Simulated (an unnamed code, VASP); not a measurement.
## Two plane-wave programs on Co

Contents of INCAR:

```
PREC     = Accurate       # precision mode
ENCUT    = 520            # plane-wave cutoff, eV
EDIFF    = 1E-7           # SCF threshold, eV
ISMEAR   = -1             # smearing method
SIGMA    = 0.05           # smearing width, eV
LREAL    = F              # projectors in reciprocal space
LASPH    = T              # aspherical terms in the spheres
NELM     = 150            # most SCF steps
ALGO     = Normal         # electronic algorithm
ISIF     = 2              # what is computed and relaxed
LWAVE    = F              # write WAVECAR
LCHARG   = F              # write CHGCAR
ISPIN    = 2              # spin polarisation
MAGMOM   = 2 2 2 2        # initial moments
LORBIT   = 11             # projections on sites
LMAXMIX  = 4              # l up to which the mixer works
GGA      = PE             # functional
IVDW     = 12             # dispersion correction
NBANDS   = 30             # bands
```

The input KPOINTS:

```
Automatic mesh
0
Gamma
  12 12 4
```

File POSCAR:

```
Co
1.0
    2.4371717178      0.0000000000      0.0000000000
   -1.2185858589      2.1106526210      0.0000000000
    0.0000000000      0.0000000000      7.9789199430
Co
4
Direct
    0.6666666667      0.3333333333      0.7500000000
    0.0000000000      0.0000000000      0.5000000000
    0.3333333333      0.6666666667      0.2500000000
    0.0000000000      0.0000000000      0.0000000000
```

Contents of input.yaml:

```yaml
crystal:
  lattice:
    - [2.4371717178, 0.0, 0.0]
    - [-1.2185858589, 2.110652621, 0.0]
    - [0.0, 0.0, 7.978919943]
  atoms:
    - { symbol: Co, position: [0.6666666667, 0.3333333333, 0.75], spin: 2.0 }
    - { symbol: Co, position: [0.0, 0.0, 0.5], spin: 2.0 }
    - { symbol: Co, position: [0.3333333333, 0.6666666667, 0.25], spin: 2.0 }
    - { symbol: Co, position: [0.0, 0.0, 0.0], spin: 2.0 }
hamiltonian:
  xc: pbe
  pseudopotentials: { kind: paw }
  dispersion: d3bj
magnetization:
  spin_polarized: true
kpoints:
  mp_grid: { grid: [12, 12, 4] }
scf:
  occupations: { method: fermi_dirac, width: 0.05 }
output:
  forces: true
  stress: true
  eigenvalues: true
```

Alike in both runs: task single point; functional PBE; dispersion D3(BJ); k mesh 12 × 12 × 4; occupations fermi-dirac, width 0.05 eV; collinear spin.

|  | VASP | unnamed code |
| --- | --- | --- |
| version | VASP 6.6.1 | unnamed code |
| potentials or method | VASP PAW PBE potentials, release 64 (Co) | unnamed-code PAW |
| plane-wave cutoff (eV) | 520 | 420 |
| valence electrons in the cell | 36 | 68 |

The unnamed code gave:

| Quantity | Value |
| --- | --- |
| gap on the k mesh at the Fermi level (eV) | none |
| pressure (GPa) | 7.6 |
| traceless stress, the component that is largest in VASP (GPa) | -2.71 |
| net moment per atom (μB) | 1.60 |
| size of the moment on the site where the two differ most (μB) | 1.68 |

Problem. Which values does VASP return?

Solution. gap on the k mesh at the Fermi level (eV): none; pressure (GPa): 6.4; traceless stress, the component that is largest in VASP (GPa): -2.60; net moment per atom (μB): 1.59; size of the moment on the site where the two differ most (μB): 1.61.

Site moments also hang on the region over which each program counts them. A gap of «none» marks a metal or a gap that the smearing closes. VASP's potentials hold 36 valence electrons a cell and the unnamed code's 68, so a difference there can come from the potentials and not from the codes.

Run times:

- unnamed code: 12 s of wall time on 2 threads of an Arm Neoverse V1, started by `dft run input.yaml --threads 2 --pin off --max-ram 5120MiB --backend cpu --events-out ev --progress --plain --runs-dir out`.

Each time is that of a single run on a shared host, so it is rough. A time includes anything else that the run computed. The unnamed code was a development build. These times show the scale of the cost.
